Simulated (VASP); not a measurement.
# Te (P6_3/mmc) in VASP: further runs

Te is run at these levels: r2SCAN; tasks: single point.

Everything below comes from runs of VASP 6.6.1. Logs are shortened: lines on timing, memory, paths and dates and some standing lists are left out, and cuts for length are marked.

### 1 The cell of the first run

It takes space group P6_3/mmc (No. 194, hexagonal). The conventional cell has a = 4.563 Å, b = 4.563 Å, c = 7.529 Å, α = 90.00°, β = 90.00°, γ = 120.00°. Te (site symmetry 3m) has 4 Te at 2.80 to 2.82 Å within 3.7 Å.

This isn't the form of Te at room conditions, which is trigonal, of chains.

### 2 Single point, r2SCAN

POSCAR

```
Te
1.0
    4.5627952153      0.0000000000      0.0000000000
   -2.2813976077      3.9514965688      0.0000000000
    0.0000000000      0.0000000000      7.5286121053
Te
4
Direct
    0.3333333333      0.6666666667      0.4375000000
    0.6666666667      0.3333333333      0.9375000000
    0.6666666667      0.3333333333      0.5625000000
    0.3333333333      0.6666666667      0.0625000000
```

INCAR.step1

```
SYSTEM = Te
PREC     = Accurate       ! precision mode
ENCUT    = 520            ! plane-wave cutoff, eV
ISMEAR   = 0              ! smearing method
SIGMA    = 0.1            ! smearing width, eV
LREAL    = .False.        ! projectors in reciprocal space
LASPH    = .True.         ! aspherical terms in the spheres
NELM     = 100            ! most SCF steps
NBANDS   = 20             ! bands
GGA      = PE             ! functional
ALGO     = Normal         ! electronic algorithm
EDIFF    = 1E-4           ! SCF threshold, eV
LWAVE    = .True.         ! write WAVECAR
LCHARG   = .False.        ! write CHGCAR
```

INCAR.step2

```
SYSTEM = Te
PREC     = Accurate       ! precision mode
ENCUT    = 520            ! plane-wave cutoff, eV
EDIFF    = 1E-6           ! SCF threshold, eV
ISMEAR   = 0              ! smearing method
SIGMA    = 0.1            ! smearing width, eV
LREAL    = .False.        ! projectors in reciprocal space
LASPH    = .True.         ! aspherical terms in the spheres
NELM     = 100            ! most SCF steps
ALGO     = Normal         ! electronic algorithm
ISIF     = 2              ! what is computed and relaxed
LWAVE    = .False.        ! write WAVECAR
LCHARG   = .False.        ! write CHGCAR
METAGGA  = R2SCAN         ! meta-GGA
LMIXTAU  = .True.       
NBANDS   = 20             ! bands
ISTART   = 1
```

KPOINTS

```
Automatic mesh
0
Gamma
  6 6 4
  0 0 0
```

Potentials or basis: VASP PAW PBE potentials, release 64 (Te).

Command:

```
cat potpaw_PBE.64/Te/POTCAR > POTCAR
cp INCAR.step1 INCAR
mpirun -np 1 vasp_std > vasp.out
cp INCAR.step2 INCAR
mpirun -np 1 vasp_std > vasp.out
```

OUTCAR:

```text
SYSTEM = Te
   PREC = Accurate
   ENCUT = 520
   EDIFF = 1E-6
   ISMEAR = 0
   LREAL = .False.
   LASPH = .True.
   NELM = 100
   ISIF = 2
   METAGGA = R2SCAN
   ISTART = 1

 ion  position               nearest neighbor table
   1  0.333  0.667  0.438-   3 2.80   3 2.80   3 2.80   4 2.82
   2  0.667  0.333  0.938-   4 2.80   4 2.80   4 2.80   3 2.82
   3  0.667  0.333  0.562-   1 2.80   1 2.80   1 2.80   2 2.82
   4  0.333  0.667  0.062-   2 2.80   2 2.80   2 2.80   1 2.82

  LATTYP: Found a hexagonal cell.
 ALAT       =     4.5627952153
 C/A-ratio  =     1.6500000000

  Lattice vectors:

 A1 = (   4.5627952153,   0.0000000000,   0.0000000000)
 A2 = (  -2.2813976077,   3.9514965688,   0.0000000000)
 A3 = (   0.0000000000,   0.0000000000,   7.5286121053)

Analysis of symmetry for initial positions (statically):
=====================================================================
 Subroutine PRICEL returns:
 Original cell was already a primitive cell.

 Routine SETGRP: Setting up the symmetry group for a
 hexagonal supercell.

 Subroutine GETGRP returns: Found 24 space group operations
 (whereof 12 operations were pure point group operations)
 out of a pool of 24 trial point group operations.

The static configuration has the point symmetry D_3d.
 The point group associated with its full space group is D_6h.

Analysis of symmetry for dynamics (positions and initial velocities):
=====================================================================
 Subroutine PRICEL returns:
 Original cell was already a primitive cell.

 Routine SETGRP: Setting up the symmetry group for a
 hexagonal supercell.

 Subroutine GETGRP returns: Found 24 space group operations
 (whereof 12 operations were pure point group operations)
 out of a pool of 24 trial point group operations.

The dynamic configuration has the point symmetry D_3d.
 The point group associated with its full space group is D_6h.

 Subroutine INISYM returns: Found 24 space group operations
 (whereof 12 operations are pure point group operations),
 and found     1 'primitive' translations

----------------------------------------------------------------------------------------

                                     Primitive cell

  volume of cell :     135.7399

  direct lattice vectors                    reciprocal lattice vectors
     4.562795215  0.000000000  0.000000000     0.219163901  0.126534337  0.000000000
    -2.281397608  3.951496569  0.000000000     0.000000000  0.253068675  0.000000000
     0.000000000  0.000000000  7.528612105     0.000000000  0.000000000  0.132826607

  length of vectors
     4.562795215  4.562795215  7.528612105     0.253068675  0.253068675  0.132826607

  position of ions in fractional coordinates (direct lattice)
     0.333333333  0.666666667  0.437500000
     0.666666667  0.333333333  0.937500000
     0.666666667  0.333333333  0.562500000
     0.333333333  0.666666667  0.062500000

  ion indices of the primitive-cell ions
   primitive index   ion index
                 1           1
                 2           2
                 3           3
                 4           4

----------------------------------------------------------------------------------------

 KPOINTS: Automatic mesh

Automatic generation of k-mesh.
 Grid dimensions read from file:
 generate k-points for:    6    6    4

 Generating k-lattice:

  Cartesian coordinates                     Fractional coordinates (reciprocal lattice)
     0.036527317  0.021089056  0.000000000     0.166666667 -0.000000000  0.000000000
     0.000000000  0.042178112  0.000000000     0.000000000  0.166666667  0.000000000
     0.000000000  0.000000000  0.033206652     0.000000000  0.000000000  0.250000000

  Length of vectors
     0.042178112  0.042178112  0.033206652

  Shift w.r.t. Gamma in fractional coordinates (k-lattice)
     0.000000000  0.000000000  0.000000000

 Subroutine IBZKPT returns following result:
 ===========================================

 Found     21 irreducible k-points:

 Following reciprocal coordinates:
            Coordinates               Weight
  0.000000  0.000000  0.000000      1.000000
  0.166667  0.000000  0.000000      6.000000
  0.333333  0.000000  0.000000      6.000000
  0.500000  0.000000  0.000000      3.000000
  0.166667  0.166667  0.000000      6.000000
  0.333333  0.166667  0.000000     12.000000
[... 13 lines left out ...]
  0.333333  0.166667  0.500000     12.000000
  0.333333  0.333333  0.500000      2.000000
   k-points           NKPTS =     21   k-points in BZ     NKDIM =     21   number of bands    NBANDS=     20
   number of dos      NEDOS =    301   number of ions     NIONS =      4
   total plane-waves  NPLWV =  72576
   dimension x,y,z NGX =    36 NGY =   36 NGZ =   56
   dimension x,y,z NGXF=    72 NGYF=   72 NGZF=  112
   ions per type =               4
   NGX,Y,Z   is equivalent  to a cutoff of  13.12, 13.12, 12.37 a.u.
   NGXF,Y,Z  is equivalent  to a cutoff of  26.23, 26.23, 24.73 a.u.
 SYSTEM =  Te
   PREC   = accura    normal or accurate (medium, high low for compatibility)
   ISTART =      1    job   : 0-new  1-cont  2-samecut
   ICHARG =      0    charge: 1-file 2-atom 10-const
   ISPIN  =      1    spin polarized calculation?
   LNONCOLLINEAR =      F non collinear calculations
   LSORBIT =      F    spin-orbit coupling
   LASPH  =      T    aspherical Exc in radial PAW
   ENCUT  =  520.0 eV  38.22 Ry    6.18 a.u.   8.48  8.48 14.00*2*pi/ulx,y,z
   NELM   =    100;   NELMIN=  2; NELMDL=  0     # of ELM steps
   EDIFF  = 0.1E-05   stopping-criterion for ELM
   LREAL  =      F    real-space projection
   EDIFFG = 0.1E-04   stopping-criterion for IOM
   NSW    =      0    number of steps for IOM
   IBRION =     -1    ionic relax: 0-MD 1-quasi-New 2-CG
   NFREE  =      0    steps in history (QN), initial steepest desc. (CG)
   ISIF   =      2    stress and relaxation
   ISYM   =      2    0-nonsym 1-usesym 2-fastsym
   POTIM  = 0.5000    time-step for ionic-motion
   TEBEG  =    0.0;   TEEND  =   0.0 temperature during run
   PSTRESS=    0.0 pullay stress
   NELECT =      24.0000    total number of electrons
   NUPDOWN=      -1.0000    fix difference up-down
   EMIN   =  10.00;   EMAX   =-10.00  energy-range for DOS
   EFERMI =   0.00;   METHOD = LEGACY
   ISMEAR =     0;   SIGMA  =   0.10  broadening in eV -4-tet -1-fermi 0-gaus
   EFERMI_NEDOS =   21; number of points for ismear=-14 and -15
   IALGO  =     38    algorithm
   IMIX   =      4    mixing-type and parameters
     AMIX     =   0.40;   BMIX     =  1.00
     AMIX_MAG =   1.60;   BMIX_MAG =  1.00
  volume/ion in A,a.u.               =      33.93       229.00
  Fermi-wavevector in a.u.,A,eV,Ry     =   0.918846  1.736367 11.487100  0.844278
  Thomas-Fermi vector in A             =   2.043974
   LORBIT       =      0    0 simple, 1 ext, 2 COOP (PROOUT), +10 PAW based schemes
   METAGGA = R2SCAN    functional components
   LHFCALC =     F    Hartree Fock is set to
   AEXX    =    0.0000 exact exchange contribution
   IVDW    =     0    specifies the selected vdW correction
   LEPSILON=     F    determine dielectric tensor
   LRPA    =     F    only Hartree local field effects (RPA)
 non-spin polarized calculation
 Gauss-broadening in eV      SIGMA  =   0.10
  energy-cutoff  :      520.00
  volume of cell :      135.74
 maximum number of plane-waves:      3694
 NGX is ok and might be reduce to    36

 number of electron      24.0000004 magnetization

 Free energy of the ion-electron system (eV)
  ---------------------------------------------------
  ext. energy  EPLUGINS =         0.00000000
  ---------------------------------------------------
  free energy    TOTEN  =       -97.35666523 eV

  energy without entropy =      -97.33350665  energy(sigma->0) =      -97.34508594

 E-fermi :   6.4507     XC(G=0):  -9.3380

 val. band max:        6.4343229779   @ k =   0.3333   0.0000   0.0000
 cond. band min:       6.4940677914   @ k =   0.1667   0.1667   0.2500
 fundamental gap:      0.0597448135
 Fermi energy:         6.4507364738

 k-point     1 :       0.0000    0.0000    0.0000
  band No.  band energies     occupation
      1      -9.2685      2.00000
      2      -7.9987      2.00000
      3      -4.9024      2.00000
      4      -1.2872      2.00000
      5       1.3043      2.00000
      6       1.3043      2.00000
[... 12 lines left out ...]
     19      11.1243      0.00000
     20      12.4631      0.00000

 k-point     2 :       0.1667    0.0000    0.0000
  band No.  band energies     occupation
      1      -9.0583      2.00000
      2      -7.7675      2.00000
      3      -5.1682      2.00000
      4      -2.2418      2.00000
      5       0.1684      2.00000
      6       1.0005      2.00000
[... 12 lines left out ...]
     19      11.0049      0.00000
     20      11.4825      0.00000

 k-point     3 :       0.3333    0.0000    0.0000
  band No.  band energies     occupation
      1      -8.4811      2.00000
      2      -7.1221      2.00000
      3      -5.9418      2.00000
      4      -3.8510      2.00000
      5      -0.4065      2.00000
      6       0.5329      2.00000
[... 12 lines left out ...]
     19      11.6331      0.00000
     20      12.3584      0.00000

 k-point     4 :       0.5000    0.0000    0.0000
  band No.  band energies     occupation
      1      -7.9660      2.00000
      2      -6.5864      2.00000
      3      -6.5281      2.00000
      4      -4.8165      2.00000
      5      -0.4089      2.00000
      6       0.3409      2.00000
[... 360 lines left out ...]
 k-point    20 :       0.3333    0.1667    0.5000
  band No.  band energies     occupation
      1      -7.5629      2.00000
      2      -7.5629      2.00000
      3      -5.4272      2.00000
      4      -5.4272      2.00000
      5       0.2323      2.00000
      6       0.2323      2.00000
[... 12 lines left out ...]
     19      12.9186      0.00000
     20      12.9186      0.00000

 k-point    21 :       0.3333    0.3333    0.5000
  band No.  band energies     occupation
      1      -7.2236      2.00000
      2      -7.2236      2.00000
      3      -5.8491      2.00000
      4      -5.8491      2.00000
      5      -0.1477      2.00000
      6      -0.1477      2.00000
[... 12 lines left out ...]
     19      13.0820      0.00000
     20      13.0820      0.00000

------------------------ aborting loop because EDIFF is reached ----------------------------------------

  FORCE on cell =-STRESS in cart. coord.  units (eV):
  Direction    XX          YY          ZZ          XY          YZ          ZX
  --------------------------------------------------------------------------------------
  -------------------------------------------------------------------------------------
  Total       12.5064286     12.5064286     14.5789814     -0.0000000     -0.0000000      0.0000000
  in kB      147.6170023    147.6170023    172.0799439     -0.0000000     -0.0000000      0.0000000
  external PRESSURE =     155.7713162 kB  Pullay stress =       0.0000000 kB

 VOLUME and BASIS-vectors are now :
 -----------------------------------------------------------------------------
  energy-cutoff  :      520.00
  volume of cell :      135.74
      direct lattice vectors                 reciprocal lattice vectors
     4.562795215  0.000000000  0.000000000     0.219163901  0.126534337  0.000000000
    -2.281397608  3.951496569  0.000000000     0.000000000  0.253068675  0.000000000
     0.000000000  0.000000000  7.528612105     0.000000000  0.000000000  0.132826607

 POSITION                                       TOTAL-FORCE (eV/Angst)
 -----------------------------------------------------------------------------------
     -0.00000      2.63433      3.29377        -0.000000      0.000000      0.538453
      2.28140      1.31717      7.05807         0.000000     -0.000000      0.538453
      2.28140      1.31717      4.23484        -0.000000     -0.000000     -0.538453
     -0.00000      2.63433      0.47054        -0.000000      0.000000     -0.538453
 -----------------------------------------------------------------------------------
    total drift:                               -0.000000     -0.000000     -0.000000

  FREE ENERGIE OF THE ION-ELECTRON SYSTEM (eV)
  ---------------------------------------------------
  free  energy   TOTEN  =       -97.3566652288 eV

  energy  without entropy=      -97.3335066471  energy(sigma->0) =      -97.34508594
```

Wall time 1.7 min (1 thread of AMD EPYC 9R45 (Zen 5), shared host); peak memory 0.26 GiB.

What came out:

| Property | Result |
| --- | --- |
| Free energy | -97.3567 eV |
| Pressure | 15.6 GPa |
| Largest force | 0.538 eV/Å |
| Band gap on the k mesh | zero (bands 12 and 13 overlap by 2.18 eV) |

Forces in eV/Å, atoms in the order of the input:
```
Te   0.000  0.000  0.538
Te   0.000  0.000  0.538
Te   0.000  0.000 -0.538
Te   0.000  0.000 -0.538
```

Stress tensor (GPa, compression positive):
```
14.76  0.00  0.00
 0.00 14.76  0.00
 0.00  0.00 17.21
```

Caveat: the cell stands under pressure; the PAW data sets were made with another functional, which shifts forces and pressure a little; spin-orbit coupling is left out, which moves the levels of the heavy elements.

[end of part 1 of 2]

The gap in the log of VASP goes by the Fermi energy; the results here count the filled bands.